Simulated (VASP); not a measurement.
# HgOsF3 (Pm-3m) in VASP: single point with r2SCAN

Aim: the single point of HgOsF3 with r2SCAN.

Program: VASP 6.6.1. These are calculated values, not measurements. Logs are shortened: lines on timing, memory, paths and dates and some standing lists are left out, and cuts for length are marked.

**1. The cell of the first run**

It takes space group Pm-3m (No. 221, cubic). Conventional cell: a = 4.047 Å, b = 4.047 Å, c = 4.047 Å, α = 90.00°, β = 90.00°, γ = 90.00°. Os (site symmetry m-3m) has 12 F at 2.86 Å and 8 Hg at 3.50 Å within 3.8 Å. Within 2.7 Å of Hg (site symmetry m-3m) lie 6 F at 2.02 Å. F (site symmetry 4/mmm) has 2 Hg at 2.02 Å within 2.7 Å.

**2. Single point, r2SCAN**

POSCAR

```
HgOsF3
1.0
    4.0471807800      0.0000000000      0.0000000000
    0.0000000000      4.0471807800      0.0000000000
    0.0000000000      0.0000000000      4.0471807800
Os Hg F
1 1 3
Direct
    0.0000000000      0.0000000000      0.0000000000
    0.5000000000      0.5000000000      0.5000000000
    0.0000000000      0.5000000000      0.5000000000
    0.5000000000      0.0000000000      0.5000000000
    0.5000000000      0.5000000000      0.0000000000
```

INCAR.step1

```
PREC = Accurate
ENCUT = 660
ISMEAR = -1
SIGMA = 0.1
LREAL = False
LASPH = True
NELM = 120
NBANDS = 28
GGA = PE
ALGO = Normal
EDIFF = 1E-5
LWAVE = True
LCHARG = False
GGA_COMPAT = False
```

INCAR.step2

```
PREC = Accurate
ENCUT = 660
EDIFF = 1E-6
ISMEAR = -1
SIGMA = 0.1
LREAL = False
LASPH = True
NELM = 120
ALGO = Normal
ISIF = 2
LWAVE = False
LCHARG = False
METAGGA = R2SCAN
LMIXTAU = True
NBANDS = 28
ISTART = 1
GGA_COMPAT = False
```

KPOINTS

```
Automatic mesh
0
Gamma
  8 8 8
```

Potentials or basis: VASP PAW PBE potentials, release 64 (Os, Hg, F).

On the command line:

```console
> cat potpaw_PBE.64/Os/POTCAR potpaw_PBE.64/Hg/POTCAR potpaw_PBE.64/F/POTCAR > POTCAR
> cp INCAR.step1 INCAR
> mpirun -np 1 vasp_std > vasp.out
> cp INCAR.step2 INCAR
> mpirun -np 1 vasp_std > vasp.out
```

OUTCAR:

```text
PREC = Accurate
   ENCUT = 660
   EDIFF = 1E-6
   ISMEAR = -1
   LREAL = False
   LASPH = True
   NELM = 120
   ISIF = 2
   METAGGA = R2SCAN
   ISTART = 1

 ion  position               nearest neighbor table
   1  0.000  0.000  0.000-   2 3.50   2 3.50   2 3.50   2 3.50   2 3.50   2 3.50   2 3.50   2 3.50

   2  0.500  0.500  0.500-   3 2.02   4 2.02   5 2.02   5 2.02   4 2.02   3 2.02   1 3.50   1 3.50
                             1 3.50   1 3.50   1 3.50   1 3.50   1 3.50   1 3.50
   3  0.000  0.500  0.500-   2 2.02   2 2.02
   4  0.500  0.000  0.500-   2 2.02   2 2.02
   5  0.500  0.500  0.000-   2 2.02   2 2.02

  LATTYP: Found a simple cubic cell.
 ALAT       =     4.0471807800

  Lattice vectors:

 A1 = (   4.0471807800,   0.0000000000,   0.0000000000)
 A2 = (   0.0000000000,   4.0471807800,   0.0000000000)
 A3 = (   0.0000000000,   0.0000000000,   4.0471807800)

Analysis of symmetry for initial positions (statically):
=====================================================================
 Subroutine PRICEL returns:
 Original cell was already a primitive cell.

 Routine SETGRP: Setting up the symmetry group for a
 simple cubic supercell.

 Subroutine GETGRP returns: Found 48 space group operations
 (whereof 48 operations were pure point group operations)
 out of a pool of 48 trial point group operations.

The static configuration has the point symmetry O_h .

Analysis of symmetry for dynamics (positions and initial velocities):
=====================================================================
 Subroutine PRICEL returns:
 Original cell was already a primitive cell.

 Routine SETGRP: Setting up the symmetry group for a
 simple cubic supercell.

 Subroutine GETGRP returns: Found 48 space group operations
 (whereof 48 operations were pure point group operations)
 out of a pool of 48 trial point group operations.

The dynamic configuration has the point symmetry O_h .

 Subroutine INISYM returns: Found 48 space group operations
 (whereof 48 operations are pure point group operations),
 and found     1 'primitive' translations

----------------------------------------------------------------------------------------

                                     Primitive cell

  volume of cell :      66.2915

  direct lattice vectors                    reciprocal lattice vectors
     4.047180780  0.000000000  0.000000000     0.247085577  0.000000000  0.000000000
     0.000000000  4.047180780  0.000000000     0.000000000  0.247085577  0.000000000
     0.000000000  0.000000000  4.047180780     0.000000000  0.000000000  0.247085577

  length of vectors
     4.047180780  4.047180780  4.047180780     0.247085577  0.247085577  0.247085577

  position of ions in fractional coordinates (direct lattice)
     0.000000000  0.000000000  0.000000000
     0.500000000  0.500000000  0.500000000
     0.000000000  0.500000000  0.500000000
     0.500000000  0.000000000  0.500000000
     0.500000000  0.500000000  0.000000000

  ion indices of the primitive-cell ions
   primitive index   ion index
                 1           1
                 2           2
                 3           3
                 4           4
                 5           5

----------------------------------------------------------------------------------------

 KPOINTS: Automatic mesh

Automatic generation of k-mesh.
 Grid dimensions read from file:
 generate k-points for:    8    8    8

 Generating k-lattice:

  Cartesian coordinates                     Fractional coordinates (reciprocal lattice)
     0.030885697  0.000000000  0.000000000     0.125000000  0.000000000  0.000000000
     0.000000000  0.030885697  0.000000000     0.000000000  0.125000000  0.000000000
     0.000000000  0.000000000  0.030885697     0.000000000  0.000000000  0.125000000

  Length of vectors
     0.030885697  0.030885697  0.030885697

  Shift w.r.t. Gamma in fractional coordinates (k-lattice)
     0.000000000  0.000000000  0.000000000

 Subroutine IBZKPT returns following result:
 ===========================================

 Found     35 irreducible k-points:

 Following reciprocal coordinates:
            Coordinates               Weight
  0.000000  0.000000  0.000000      1.000000
  0.125000  0.000000  0.000000      6.000000
  0.250000  0.000000  0.000000      6.000000
  0.375000  0.000000  0.000000      6.000000
  0.500000  0.000000  0.000000      3.000000
  0.125000  0.125000  0.000000     12.000000
[... 16 lines left out ...]
  0.375000  0.375000  0.125000     24.000000
  0.500000  0.375000  0.125000     24.000000
 [... further k-points ...]
   k-points           NKPTS =     35   k-points in BZ     NKDIM =     35   number of bands    NBANDS=     28
   number of dos      NEDOS =    301   number of ions     NIONS =      5
   total plane-waves  NPLWV =  46656
   dimension x,y,z NGX =    36 NGY =   36 NGZ =   36
   dimension x,y,z NGXF=    72 NGYF=   72 NGZF=   72
   ions per type =               1   1   3
   NGX,Y,Z   is equivalent  to a cutoff of  14.79, 14.79, 14.79 a.u.
   NGXF,Y,Z  is equivalent  to a cutoff of  29.58, 29.58, 29.58 a.u.
 SYSTEM =  unknown system
   PREC   = accura    normal or accurate (medium, high low for compatibility)
   ISTART =      1    job   : 0-new  1-cont  2-samecut
   ICHARG =      0    charge: 1-file 2-atom 10-const
   ISPIN  =      1    spin polarized calculation?
   LNONCOLLINEAR =      F non collinear calculations
   LSORBIT =      F    spin-orbit coupling
   LASPH  =      T    aspherical Exc in radial PAW
   ENCUT  =  660.0 eV  48.51 Ry    6.96 a.u.   8.48  8.48  8.48*2*pi/ulx,y,z
   NELM   =    120;   NELMIN=  2; NELMDL=  0     # of ELM steps
   EDIFF  = 0.1E-05   stopping-criterion for ELM
   LREAL  =      F    real-space projection
   EDIFFG = 0.1E-04   stopping-criterion for IOM
   NSW    =      0    number of steps for IOM
   IBRION =     -1    ionic relax: 0-MD 1-quasi-New 2-CG
   NFREE  =      0    steps in history (QN), initial steepest desc. (CG)
   ISIF   =      2    stress and relaxation
   ISYM   =      2    0-nonsym 1-usesym 2-fastsym
   POTIM  = 0.5000    time-step for ionic-motion
   TEBEG  =    0.0;   TEEND  =   0.0 temperature during run
   PSTRESS=    0.0 pullay stress
   NELECT =      41.0000    total number of electrons
   NUPDOWN=      -1.0000    fix difference up-down
   EMIN   =  10.00;   EMAX   =-10.00  energy-range for DOS
   EFERMI =   0.00;   METHOD = LEGACY
   ISMEAR =    -1;   SIGMA  =   0.10  broadening in eV -4-tet -1-fermi 0-gaus
   EFERMI_NEDOS =   21; number of points for ismear=-14 and -15
   IALGO  =     38    algorithm
   IMIX   =      4    mixing-type and parameters
     AMIX     =   0.40;   BMIX     =  1.00
     AMIX_MAG =   1.60;   BMIX_MAG =  1.00
  volume/ion in A,a.u.               =      13.26        89.47
  Fermi-wavevector in a.u.,A,eV,Ry     =   1.394816  2.635820 26.470284  1.945511
  Thomas-Fermi vector in A             =   2.518328
   LORBIT       =      0    0 simple, 1 ext, 2 COOP (PROOUT), +10 PAW based schemes
   METAGGA = R2SCAN    functional components
   LHFCALC =     F    Hartree Fock is set to
   AEXX    =    0.0000 exact exchange contribution
   IVDW    =     0    specifies the selected vdW correction
   LEPSILON=     F    determine dielectric tensor
   LRPA    =     F    only Hartree local field effects (RPA)
 non-spin polarized calculation
  energy-cutoff  :      660.00
  volume of cell :       66.29
 maximum number of plane-waves:      2567
 NGX is ok and might be reduce to    36

 number of electron      40.9999977 magnetization

 Free energy of the ion-electron system (eV)
  ---------------------------------------------------
  ext. energy  EPLUGINS =         0.00000000
  ---------------------------------------------------
  free energy    TOTEN  =      -106.89766241 eV

  energy without entropy =     -106.50359727  energy(sigma->0) =     -106.70062984

 E-fermi :   3.3480     XC(G=0): -11.8000

 val. band max:        3.3465131947   @ k =   0.3750   0.2500   0.0000
 cond. band min:       3.3584135563   @ k =   0.5000   0.5000   0.5000
 fundamental gap:      0.0119003616
 Fermi energy:         3.3479566204

 k-point     1 :       0.0000    0.0000    0.0000
  band No.  band energies     occupation
      1     -23.2100      2.00000
      2     -22.6924      2.00000
      3     -22.6924      2.00000
      4      -4.3887      2.00000
      5      -4.3887      2.00000
      6      -4.3887      2.00000
[... 20 lines left out ...]
     27      12.9543      0.00000
     28      16.3613      0.00000

 k-point     2 :       0.1250    0.0000    0.0000
  band No.  band energies     occupation
      1     -23.1805      2.00000
      2     -22.6913      2.00000
      3     -22.6816      2.00000
      4      -4.9365      2.00000
      5      -4.3967      2.00000
      6      -4.3967      2.00000
[... 20 lines left out ...]
     27      12.9808      0.00000
     28      16.4640      0.00000

 k-point     3 :       0.2500    0.0000    0.0000
  band No.  band energies     occupation
      1     -23.1121      2.00000
      2     -22.6887      2.00000
      3     -22.6507      2.00000
      4      -5.9756      2.00000
      5      -4.4172      2.00000
      6      -4.4172      2.00000
[... 20 lines left out ...]
     27      13.0687      0.00000
     28      16.7562      0.00000

 k-point     4 :       0.3750    0.0000    0.0000
  band No.  band energies     occupation
      1     -23.0490      2.00000
      2     -22.6860      2.00000
      3     -22.6118      2.00000
      4      -6.7872      2.00000
      5      -4.4412      2.00000
      6      -4.4412      2.00000
[... 578 lines left out ...]
     27      12.4978      0.00000
     28      15.2891      0.00000

 k-point    23 :       0.3750    0.3750    0.1250
  band No.  band energies     occupation
      1     -22.8544      2.00000
      2     -22.6106      2.00000
      3     -22.5948      2.00000
      4      -6.8248      2.00000
      5      -6.7142      2.00000
      6      -5.5184      2.00000
[... 20 lines left out ...]
     27      12.3476      0.00000
     28      15.0936      0.00000

 k-point    24 :       0.5000    0.3750    0.1250
  band No.  band energies     occupation
      1     -22.8346      2.00000
      2     -22.6018      2.00000
      3     -22.5795      2.00000
      4      -7.0798      2.00000
      5      -6.7611      2.00000
      6      -5.6344      2.00000
[... 20 lines left out ...]
     27      12.3763      0.00000
     28      14.8449      0.00000

 [... further k-points ...]

------------------------ aborting loop because EDIFF is reached ----------------------------------------

  FORCE on cell =-STRESS in cart. coord.  units (eV):
  Direction    XX          YY          ZZ          XY          YZ          ZX
  --------------------------------------------------------------------------------------
  -------------------------------------------------------------------------------------
  Total       16.2625529     16.2625529     16.2625529      0.0000000     -0.0000000      0.0000000
  in kB      393.0442912    393.0442912    393.0442912      0.0000000     -0.0000000      0.0000000
  external PRESSURE =     393.0442912 kB  Pullay stress =       0.0000000 kB

 VOLUME and BASIS-vectors are now :
 -----------------------------------------------------------------------------
  energy-cutoff  :      660.00
  volume of cell :       66.29
      direct lattice vectors                 reciprocal lattice vectors
     4.047180780  0.000000000  0.000000000     0.247085577  0.000000000  0.000000000
     0.000000000  4.047180780  0.000000000     0.000000000  0.247085577  0.000000000
     0.000000000  0.000000000  4.047180780     0.000000000  0.000000000  0.247085577

 POSITION                                       TOTAL-FORCE (eV/Angst)
 -----------------------------------------------------------------------------------
      0.00000      0.00000      0.00000         0.000000      0.000000      0.000000
      2.02359      2.02359      2.02359         0.000000      0.000000      0.000000
      0.00000      2.02359      2.02359         0.000000      0.000000      0.000000
      2.02359      0.00000      2.02359         0.000000      0.000000      0.000000
      2.02359      2.02359      0.00000         0.000000      0.000000      0.000000
 -----------------------------------------------------------------------------------
    total drift:                                0.000000      0.000000      0.000000

  FREE ENERGIE OF THE ION-ELECTRON SYSTEM (eV)
  ---------------------------------------------------
  free  energy   TOTEN  =      -106.8976624085 eV

  energy  without entropy=     -106.5035972712  energy(sigma->0) =     -106.70062984
```

It took 7.3 min on 1 thread of Intel Xeon 8481C, shared host; peak memory 0.28 GiB.

Results:

```yaml
Free_energy: -106.8977 eV
Pressure: 39.3 GPa
Band_gap_on_the_k_mesh: zero (an odd number of electrons rules out a gap without spin polarisation)
```

Caveat: the cell stands under pressure; the PAW data sets were made with another functional, which shifts forces and pressure a little; spin-orbit coupling is left out, which moves the levels of the heavy elements; an odd number of electrons without spin polarisation forces a metal; a magnetic or distorted state may lie lower.
